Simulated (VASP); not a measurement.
Rh: single point with HSE06

The system is Rh.

```
Rh
1.0
     2.73098    0.00000    0.00000
    -1.36549    2.36510    0.00000
     0.00000    0.00000    4.42849
Rh
2
Direct
  0.33333 0.66667 0.25000
  0.66667 0.33333 0.75000
```

This isn't the form of Rh at room conditions, which is fcc.

```json
{
 "Program": "VASP 6.6.1",
 "Task": "single point",
 "Functional": "HSE06",
 "Potentials or basis": "VASP PAW PBE potentials, release 64 (Rh_pv)",
 "Cutoff": "520 eV",
 "k mesh": "6 × 6 × 4",
 "Occupations": "fermi-dirac, width 0.05 eV",
 "Spin": "no spin polarisation",
 "Dipole correction": "no",
 "Grid for exact exchange (PRECFOCK)": "Normal",
 "Further INCAR settings": "ALGO = Normal; EDIFF = 1e-07; NBANDS = 22",
 "Share of exact exchange": "0.25",
 "Screening parameter": "0.2079 1/Å"
}
```

* Pressure: -13.9 GPa
* Band gap on the k mesh: zero (bands 15 and 16 overlap by 2.67 eV)

Stress tensor (GPa, compression positive):
```
-11.45   0.00   0.00
  0.00 -11.45   0.00
  0.00   0.00 -18.69
```

Levels at points of the mesh, in eV from the Fermi level:
```
           k point  band 12  band 13  band 14  band 15  band 16  band 17  band 18  band 19
(0.00, 0.00, 0.00)    -2.77    -2.77    -2.12    -2.12     0.46     0.46     1.16     9.61
(0.50, 0.00, 0.00)    -2.45    -2.06     0.62     0.85     0.93     3.57     5.94    11.47
(0.00, 0.00, 0.50)    -3.44    -3.32    -3.32    -0.37    -0.37    -0.37    -0.37    16.13
(0.50, 0.00, 0.50)    -1.78    -0.16    -0.16     0.84     0.84     3.31     3.31    10.38
```

Wall time 2.3 h on 1 thread of Oxide Virtual Turin-like Processor, with other jobs on the host, peak memory 0.23 GiB.

Caveat: the k points lie up to 0.44 Å⁻¹ apart, too coarse for converged energies and pressures of a metal; the PAW data sets were made with another functional, which shifts forces and pressure a little.
